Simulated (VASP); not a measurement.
# InAsCl2 in VASP: further runs

The runs below take InAsCl2 through single point, with PBE+D3(BJ), revPBE+D3(BJ).

Program: VASP 6.6.1. These are calculated values, not measurements. Logs are shortened: lines on timing, memory, paths and dates and some standing lists are left out, and cuts for length are marked.

## Step 1: The cell of the first run

The cell holds a slab with vacuum, 4 atoms: a = 4.335 Å, b = 4.335 Å, c = 18.670 Å, α = 90.00°, β = 90.00°, γ = 120.00°.

## Step 2: Single point, PBE+D3(BJ)

Contents of INCAR:

```
  PREC = Accurate
  ENCUT = 400
  EDIFF = 1E-6
  ISMEAR = 0
  SIGMA = 0.05
  LREAL = False
  LASPH = True
  NELM = 120
  ALGO = Normal
  ISIF = 2
  LWAVE = False
  LCHARG = False
  LDIPOL = True
  IDIPOL = 3
  DIPOL = 0.5 0.5 0.280
  GGA = PE
  IVDW = 12
  NBANDS = 24
  GGA_COMPAT = False
  NELMDL = -8
```

Contents of KPOINTS:

```
Automatic mesh
0
Gamma
  6 6 1
```

Contents of POSCAR:

```
InAsCl2
1.0
    4.3353549857      0.0000000000      0.0000000000
   -2.1676774929      3.7545275520      0.0000000000
    0.0000000000      0.0000000000     18.6695325716
In As Cl
1 1 2
Direct
    0.3333333333      0.6666666667      0.2501151303
    0.6666666667      0.3333333333      0.2142528199
    0.1593433996      0.8406566004      0.3272461455
    0.5073232671      0.4926767329      0.3272461455
```

Potentials or basis: VASP PAW PBE potentials, release 64 (In_d, As, Cl).

Started as:

```bash
$ cat potpaw_PBE.64/In_d/POTCAR potpaw_PBE.64/As/POTCAR potpaw_PBE.64/Cl/POTCAR > POTCAR
$ mpirun -np 1 vasp_std > vasp.out
```

OUTCAR:

```text
PREC = Accurate
   ENCUT = 400
   EDIFF = 1E-6
   ISMEAR = 0
   LREAL = False
   LASPH = True
   NELM = 120
   ISIF = 2
   GGA = PE
   IVDW = 12
   NELMDL = -8
 IVDW          = 12

 ion  position               nearest neighbor table
   1  0.333  0.667  0.250-   3 1.94   4 1.94   2 2.59   2 2.59   2 2.59
   2  0.667  0.333  0.214-   4 2.43   1 2.59   1 2.59   1 2.59
   3  0.159  0.841  0.327-   1 1.94   4 2.45   4 2.45   4 2.61
   4  0.507  0.493  0.327-   1 1.94   2 2.43   3 2.45   3 2.45   3 2.61

  LATTYP: Found a hexagonal cell.
 ALAT       =     4.3353549857
 C/A-ratio  =     4.3063446092

  Lattice vectors:

 A1 = (   4.3353549857,   0.0000000000,   0.0000000000)
 A2 = (  -2.1676774929,   3.7545275520,   0.0000000000)
 A3 = (   0.0000000000,   0.0000000000,  18.6695325716)

Analysis of symmetry for initial positions (statically):
=====================================================================
 Subroutine PRICEL returns:
 Original cell was already a primitive cell.

 Routine SETGRP: Setting up the symmetry group for a
 hexagonal supercell.

 Subroutine GETGRP returns: Found  2 space group operations
 (whereof  2 operations were pure point group operations)
 out of a pool of 24 trial point group operations.

The static configuration has the point symmetry C_1h.

Analysis of symmetry for dynamics (positions and initial velocities):
=====================================================================
 Subroutine PRICEL returns:
 Original cell was already a primitive cell.

 Routine SETGRP: Setting up the symmetry group for a
 hexagonal supercell.

 Subroutine GETGRP returns: Found  2 space group operations
 (whereof  2 operations were pure point group operations)
 out of a pool of 24 trial point group operations.

The dynamic configuration has the point symmetry C_1h.

 Subroutine INISYM returns: Found  2 space group operations
 (whereof  2 operations are pure point group operations),
 and found     1 'primitive' translations

----------------------------------------------------------------------------------------

                                     Primitive cell

  volume of cell :     303.8879

  direct lattice vectors                    reciprocal lattice vectors
     4.335354986  0.000000000  0.000000000     0.230661619  0.133172548  0.000000000
    -2.167677493  3.754527552  0.000000000     0.000000000  0.266345096  0.000000000
     0.000000000  0.000000000 18.669532572     0.000000000  0.000000000  0.053563205

  length of vectors
     4.335354986  4.335354986 18.669532572     0.266345096  0.266345096  0.053563205

  position of ions in fractional coordinates (direct lattice)
     0.333333333  0.666666667  0.250115130
     0.666666667  0.333333333  0.214252820
     0.159343400  0.840656600  0.327246145
     0.507323267  0.492676733  0.327246145

  ion indices of the primitive-cell ions
   primitive index   ion index
                 1           1
                 2           2
                 3           3
                 4           4

----------------------------------------------------------------------------------------

 KPOINTS: Automatic mesh

Automatic generation of k-mesh.
 Grid dimensions read from file:
 generate k-points for:    6    6    1

 Generating k-lattice:

  Cartesian coordinates                     Fractional coordinates (reciprocal lattice)
     0.038443603  0.022195425  0.000000000     0.166666667  0.000000000  0.000000000
     0.000000000  0.044390849  0.000000000     0.000000000  0.166666667  0.000000000
     0.000000000  0.000000000  0.053563205     0.000000000  0.000000000  1.000000000

  Length of vectors
     0.044390849  0.044390849  0.053563205

  Shift w.r.t. Gamma in fractional coordinates (k-lattice)
     0.000000000  0.000000000  0.000000000

 Subroutine IBZKPT returns following result:
 ===========================================

 Found     13 irreducible k-points:

 Following reciprocal coordinates:
            Coordinates               Weight
  0.000000  0.000000  0.000000      1.000000
  0.166667  0.000000  0.000000      4.000000
 -0.166667  0.166667  0.000000      2.000000
  0.333333  0.000000  0.000000      4.000000
 -0.333333  0.333333  0.000000      2.000000
  0.500000  0.000000  0.000000      2.000000
  0.500000  0.500000  0.000000      1.000000
  0.166667  0.166667  0.000000      2.000000
 -0.166667  0.333333  0.000000      4.000000
  0.333333  0.166667  0.000000      4.000000
 -0.166667  0.500000  0.000000      4.000000
  0.500000  0.333333  0.000000      4.000000
  0.333333  0.333333  0.000000      2.000000
   k-points           NKPTS =     13   k-points in BZ     NKDIM =     13   number of bands    NBANDS=     24
   number of dos      NEDOS =    301   number of ions     NIONS =      4
   total plane-waves  NPLWV =  98784
   dimension x,y,z NGX =    28 NGY =   28 NGZ =  126
   dimension x,y,z NGXF=    56 NGYF=   56 NGZF=  252
   ions per type =               1   1   2
   NGX,Y,Z   is equivalent  to a cutoff of  10.74, 10.74, 11.22 a.u.
   NGXF,Y,Z  is equivalent  to a cutoff of  21.47, 21.47, 22.44 a.u.
 SYSTEM =  unknown system
   PREC   = accura    normal or accurate (medium, high low for compatibility)
   ISTART =      0    job   : 0-new  1-cont  2-samecut
   ICHARG =      2    charge: 1-file 2-atom 10-const
   ISPIN  =      1    spin polarized calculation?
   LNONCOLLINEAR =      F non collinear calculations
   LSORBIT =      F    spin-orbit coupling
   LASPH  =      T    aspherical Exc in radial PAW
   ENCUT  =  400.0 eV  29.40 Ry    5.42 a.u.   7.07  7.07 30.45*2*pi/ulx,y,z
   NELM   =    120;   NELMIN=  2; NELMDL= -8     # of ELM steps
   EDIFF  = 0.1E-05   stopping-criterion for ELM
   LREAL  =      F    real-space projection
   EDIFFG = 0.1E-04   stopping-criterion for IOM
   NSW    =      0    number of steps for IOM
   IBRION =     -1    ionic relax: 0-MD 1-quasi-New 2-CG
   NFREE  =      0    steps in history (QN), initial steepest desc. (CG)
   ISIF   =      2    stress and relaxation
   ISYM   =      2    0-nonsym 1-usesym 2-fastsym
   POTIM  = 0.5000    time-step for ionic-motion
   TEBEG  =    0.0;   TEEND  =   0.0 temperature during run
   PSTRESS=    0.0 pullay stress
   NELECT =      32.0000    total number of electrons
   NUPDOWN=      -1.0000    fix difference up-down
   EMIN   =  10.00;   EMAX   =-10.00  energy-range for DOS
   EFERMI =   0.00;   METHOD = LEGACY
   ISMEAR =     0;   SIGMA  =   0.05  broadening in eV -4-tet -1-fermi 0-gaus
   EFERMI_NEDOS =   21; number of points for ismear=-14 and -15
   IALGO  =     38    algorithm
   IMIX   =      4    mixing-type and parameters
     AMIX     =   0.40;   BMIX     =  1.00
     AMIX_MAG =   1.60;   BMIX_MAG =  1.00
  volume/ion in A,a.u.               =      75.97       512.68
  Fermi-wavevector in a.u.,A,eV,Ry     =   0.773073  1.460896  8.131406  0.597641
  Thomas-Fermi vector in A             =   1.874839
   LORBIT       =      0    0 simple, 1 ext, 2 COOP (PROOUT), +10 PAW based schemes
   GGA     = PE    functional components
   LHFCALC =     F    Hartree Fock is set to
   AEXX    =    0.0000 exact exchange contribution
   IVDW    =    12    specifies the selected vdW correction
   LEPSILON=     F    determine dielectric tensor
   LRPA    =     F    only Hartree local field effects (RPA)
 non-spin polarized calculation
 Gauss-broadening in eV      SIGMA  =   0.05
  energy-cutoff  :      400.00
  volume of cell :      303.89
 maximum number of plane-waves:      5540
   NGX = 15   NGY = 15   NGZ = 61

 dipolmoment           0.000000      0.000000     -0.000007 electrons x Angstroem

 number of electron      31.9999990 magnetization

 dipolmoment           0.000000      0.000000      0.090197 electrons x Angstroem

 Free energy of the ion-electron system (eV)
  ---------------------------------------------------
  ext. energy  EPLUGINS =         0.00000000
  ---------------------------------------------------
  free energy    TOTEN  =        -3.24068735 eV

  energy without entropy =       -3.24066353  energy(sigma->0) =       -3.24067544

 E-fermi :  -1.3363     XC(G=0):  -3.1832

 val. band max:       -1.4467866367   @ k =   0.3333   0.3333   0.0000
 cond. band min:      -1.2258851008   @ k =  -0.1667   0.1667   0.0000
 fundamental gap:      0.2209015360
 Fermi energy:        -1.3363358688

 k-point     1 :       0.0000    0.0000    0.0000
  band No.  band energies     occupation
      1     -20.9339      2.00000
      2     -19.2715      2.00000
      3     -17.1722      2.00000
      4     -16.8120      2.00000
      5     -16.6230      2.00000
      6     -16.5557      2.00000
[... 16 lines left out ...]
     23       3.9216      0.00000
     24       4.4335      0.00000

 k-point     2 :       0.1667    0.0000    0.0000
  band No.  band energies     occupation
      1     -20.8357      2.00000
      2     -19.3186      2.00000
      3     -17.1571      2.00000
      4     -16.8209      2.00000
      5     -16.6347      2.00000
      6     -16.4938      2.00000
[... 16 lines left out ...]
     23       4.1204      0.00000
     24       4.6751      0.00000

 k-point     3 :      -0.1667    0.1667    0.0000
  band No.  band energies     occupation
      1     -20.8694      2.00000
      2     -19.2581      2.00000
      3     -17.1367      2.00000
      4     -16.7884      2.00000
      5     -16.6270      2.00000
      6     -16.5444      2.00000
[... 16 lines left out ...]
     23       3.7711      0.00000
     24       4.5959      0.00000

 k-point     4 :       0.3333    0.0000    0.0000
  band No.  band energies     occupation
      1     -20.6040      2.00000
      2     -19.4444      2.00000
      3     -17.1356      2.00000
      4     -16.8164      2.00000
      5     -16.6521      2.00000
      6     -16.3251      2.00000
[... 16 lines left out ...]
     23       4.7515      0.00000
     24       5.3069      0.00000

 k-point     5 :      -0.3333    0.3333    0.0000
  band No.  band energies     occupation
      1     -20.7381      2.00000
      2     -19.2188      2.00000
      3     -17.0591      2.00000
      4     -16.7444      2.00000
      5     -16.6307      2.00000
      6     -16.4445      2.00000
[... 16 lines left out ...]
     23       4.6914      0.00000
     24       4.8754      0.00000

 k-point     6 :       0.5000    0.0000    0.0000
  band No.  band energies     occupation
      1     -20.4573      2.00000
      2     -19.5363      2.00000
      3     -17.1299      2.00000
      4     -16.8026      2.00000
      5     -16.6601      2.00000
      6     -16.1518      2.00000
[... 16 lines left out ...]
     23       5.2548      0.00000
     24       5.6240      0.00000

 k-point     7 :       0.5000    0.5000    0.0000
  band No.  band energies     occupation
      1     -20.6719      2.00000
      2     -19.1911      2.00000
      3     -17.0191      2.00000
      4     -16.7262      2.00000
      5     -16.6281      2.00000
      6     -16.2064      2.00000
[... 16 lines left out ...]
     23       5.1169      0.00000
     24       5.5592      0.00000

 k-point     8 :       0.1667    0.1667    0.0000
  band No.  band energies     occupation
      1     -20.6436      2.00000
      2     -19.4459      2.00000
      3     -17.1424      2.00000
      4     -16.8541      2.00000
      5     -16.6504      2.00000
      6     -16.3535      2.00000
[... 16 lines left out ...]
     23       4.7139      0.00000
     24       5.2925      0.00000

 k-point     9 :      -0.1667    0.3333    0.0000
  band No.  band energies     occupation
      1     -20.7328      2.00000
      2     -19.2986      2.00000
      3     -17.1066      2.00000
      4     -16.7788      2.00000
      5     -16.6393      2.00000
      6     -16.4435      2.00000
[... 16 lines left out ...]
     23       4.6002      0.00000
     24       5.1590      0.00000

 k-point    10 :       0.3333    0.1667    0.0000
  band No.  band energies     occupation
      1     -20.4575      2.00000
      2     -19.5357      2.00000
      3     -17.1154      2.00000
      4     -16.8426      2.00000
      5     -16.6597      2.00000
      6     -16.1682      2.00000
[... 16 lines left out ...]
     23       5.0676      0.00000
     24       5.3242      0.00000

 k-point    11 :      -0.1667    0.5000    0.0000
  band No.  band energies     occupation
      1     -20.5237      2.00000
      2     -19.4381      2.00000
      3     -17.1013      2.00000
      4     -16.7972      2.00000
      5     -16.6545      2.00000
      6     -16.1969      2.00000
[... 16 lines left out ...]
     23       5.1855      0.00000
     24       5.4223      0.00000

 k-point    12 :       0.5000    0.3333    0.0000
  band No.  band energies     occupation
      1     -20.6285      2.00000
      2     -19.2680      2.00000
      3     -17.0441      2.00000
      4     -16.7625      2.00000
      5     -16.6404      2.00000
      6     -16.2348      2.00000
[... 16 lines left out ...]
     23       5.0060      0.00000
     24       5.5365      0.00000

 k-point    13 :       0.3333    0.3333    0.0000
  band No.  band energies     occupation
      1     -20.4831      2.00000
      2     -19.4329      2.00000
      3     -17.0688      2.00000
      4     -16.8233      2.00000
      5     -16.6552      2.00000
      6     -16.0323      2.00000
[... 16 lines left out ...]
     23       5.2477      0.00000
     24       5.5348      0.00000

------------------------ aborting loop because EDIFF is reached ----------------------------------------

 vacuum level on the upper side and lower side of the slab       (xc-potential included)         0.347        -0.570

 Edisp (eV)   -0.82140

 E8    (eV) :    -0.3584

  FORCE on cell =-STRESS in cart. coord.  units (eV):
  Direction    XX          YY          ZZ          XY          YZ          ZX
  --------------------------------------------------------------------------------------
  -------------------------------------------------------------------------------------
  Total      32.89848    24.26264    29.71850    -7.47886    -0.34696     0.60096
  in kB     173.44947   127.91904   156.68381   -39.43051    -1.82929     3.16842
  external pressure =      152.68 kB  Pullay stress =        0.00 kB

 VOLUME and BASIS-vectors are now :
 -----------------------------------------------------------------------------
  energy-cutoff  :      400.00
  volume of cell :      303.89
      direct lattice vectors                 reciprocal lattice vectors
     4.335354986  0.000000000  0.000000000     0.230661619  0.133172548  0.000000000
    -2.167677493  3.754527552  0.000000000     0.000000000  0.266345096  0.000000000
     0.000000000  0.000000000 18.669532572     0.000000000  0.000000000  0.053563205

 POSITION                                       TOTAL-FORCE (eV/Angst)
 -----------------------------------------------------------------------------------
     -0.00000      2.50302      4.66953        -1.081430      0.624364    -18.136522
      2.16768      1.25151      4.00000         0.453489     -0.261822     -1.734573
     -1.13146      3.15627      6.10953        -6.531732      3.771097     11.097171
      1.13146      1.84977      6.10953         7.159673     -4.133639      8.773924
 -----------------------------------------------------------------------------------
    total drift:                               -0.000156      0.000091     -0.000353

  FREE ENERGIE OF THE ION-ELECTRON SYSTEM (eV)
  ---------------------------------------------------
  free  energy   TOTEN  =        -4.0620840275 eV

  energy  without entropy=       -4.0620602096  energy(sigma->0) =       -4.06207212

 vacuum level on the upper side and lower side of the slab         3.208         2.288
```

It took 4.6 min on 1 thread of Intel Xeon 8481C, shared host; peak memory 0.34 GiB.

Results:

| Item | Value |
| --- | --- |
| Free energy | -4.0621 eV |
| Largest force | 18.179 eV/Å |
| Band gap on the k mesh | 0.22 eV (least direct gap 0.50 eV) |
| Dispersion energy per atom | -0.205 eV |

Forces on the atoms (eV/Å):
```
In   -1.081   0.624 -18.137
As    0.453  -0.262  -1.735
Cl   -6.532   3.771  11.097
Cl    7.160  -4.134   8.774
```

Caveat: spin-orbit coupling is left out, which moves the levels of the heavy elements.

(Part 1 of 2 ends here.)

The gap in the log of VASP goes by the Fermi energy; the results here count the filled bands.